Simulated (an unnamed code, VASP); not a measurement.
**Mo4SeS8: VASP beside the unnamed code**

INCAR

```
ALGO = Normal
DIPOL = 0.5 0.5 0.467
EDIFF = 1E-6
ENCUT = 400
GGA = PE
GGA_COMPAT = F
IDIPOL = 3
ISIF = 2
ISMEAR = 0
IVDW = 12
LASPH = T
LCHARG = T
LDIPOL = T
LELF = T
LREAL = F
LVACPOTAV = T
LVHAR = T
LWAVE = F
NBANDS = 67
NELM = 120
NELMDL = -8
PREC = Accurate
SIGMA = 0.05
```

The input KPOINTS:

```
k-points
0
Gamma
  6 6 1
```

POSCAR

```
Mo4SeS8
1.0
    6.2755208748      0.0000000057      0.0000000000
   -3.1377604424      5.4347604967      0.0000000000
    0.0000000000      0.0000000000     25.4755370965
S Mo Se
8 4 1
Direct
   -0.0010033048     -0.0020066097      0.3912261594
   -0.0010033048      0.5010033048      0.3912261594
    0.5000000000      0.0000000000      0.3991314119
    0.5020066097      0.5010033048      0.3912261594
    0.1666666667      0.3333333333      0.5230584642
    0.1719954122      0.8359977061      0.5166064003
    0.6640022939      0.3280045878      0.5166064003
    0.6640022939      0.8359977061      0.5166064003
    0.3164901933      0.1835098067      0.4558314693
    0.3164901933      0.6329803867      0.4558314693
    0.8670196133      0.1835098067      0.4558314693
    0.8333333333      0.6666666667      0.4567830904
    0.1666666667      0.3333333333      0.6052261820
```

Input for the unnamed code:

```yaml
crystal:
  lattice:
    - [6.2755208748, 5.7e-09, 0.0]
    - [-3.1377604424, 5.4347604967, 0.0]
    - [0.0, 0.0, 25.4755370965]
  atoms:
    - { symbol: S, position: [-0.0010033048, -0.0020066097, 0.3912261594] }
    - { symbol: S, position: [-0.0010033048, 0.5010033048, 0.3912261594] }
    - { symbol: S, position: [0.5, 0.0, 0.3991314119] }
    - { symbol: S, position: [0.5020066097, 0.5010033048, 0.3912261594] }
    - { symbol: Mo, position: [0.3164901933, 0.1835098067, 0.4558314693] }
    - { symbol: Mo, position: [0.3164901933, 0.6329803867, 0.4558314693] }
    - { symbol: Mo, position: [0.8670196133, 0.1835098067, 0.4558314693] }
    - { symbol: Mo, position: [0.8333333333, 0.6666666667, 0.4567830904] }
    - { symbol: S, position: [0.1666666667, 0.3333333333, 0.5230584642] }
    - { symbol: S, position: [0.1719954122, 0.8359977061, 0.5166064003] }
    - { symbol: S, position: [0.6640022939, 0.3280045878, 0.5166064003] }
    - { symbol: S, position: [0.6640022939, 0.8359977061, 0.5166064003] }
    - { symbol: Se, position: [0.1666666667, 0.3333333333, 0.605226182] }
basis:
  ecutwfc: 420.0
  fft_grid_basis: typed
kpoints:
  mp_grid: { grid: [6, 6, 1] }
hamiltonian:
  xc: pbe
  dispersion: d3bj
  pseudopotentials: { kind: paw }
scf:
  occupations: { method: gaussian, width: 0.05 }
output:
  forces: true
  eigenvalues: true
  write_density: true
  volumetric_format: npy
  bader: true
efield:
  axis: 3
  dipole_correction: true
  ramp_width: 0.04
checkpoint:
  read: start.run
  write: ck
  compress: false
  write_wavefunctions: false
  write_every: 100000
```

Alike in both runs: task single point; functional PBE; dispersion D3(BJ); k mesh 6 × 6 × 1; occupations gaussian, width 0.05 eV; no spin polarisation.

```csv
,VASP,unnamed code
version,VASP 6.6.1,unnamed code
potentials or method,"VASP PAW PBE potentials, release 64 (S, Mo_sv, Se)","scalar-relativistic, plane waves, PAW"
plane-wave cutoff (eV),400,420
valence electrons in the cell,110,120
```

```csv
,VASP,unnamed code,unnamed code less VASP
gap on the k mesh at the Fermi level (eV),0.14,0.14,-0.002
rms of the force components (eV/Å),0.010,0.006,-0.0042
```

VASP's potentials hold 110 valence electrons a cell and the unnamed code's 120, so a difference there can come from the potentials and not from the codes.

How long it took:

- unnamed code: 36 s of wall time on 4 threads of an Arm Neoverse V1, started by `dft run input.yaml --threads 4 --pin off --max-ram 8847MiB --backend cpu --events-out ev --progress --plain --runs-dir out`.

Each time is that of a single run on a shared host, so it is rough. A run may also have computed things that aren't shown. The unnamed code was a development build. These times show the scale of the cost.
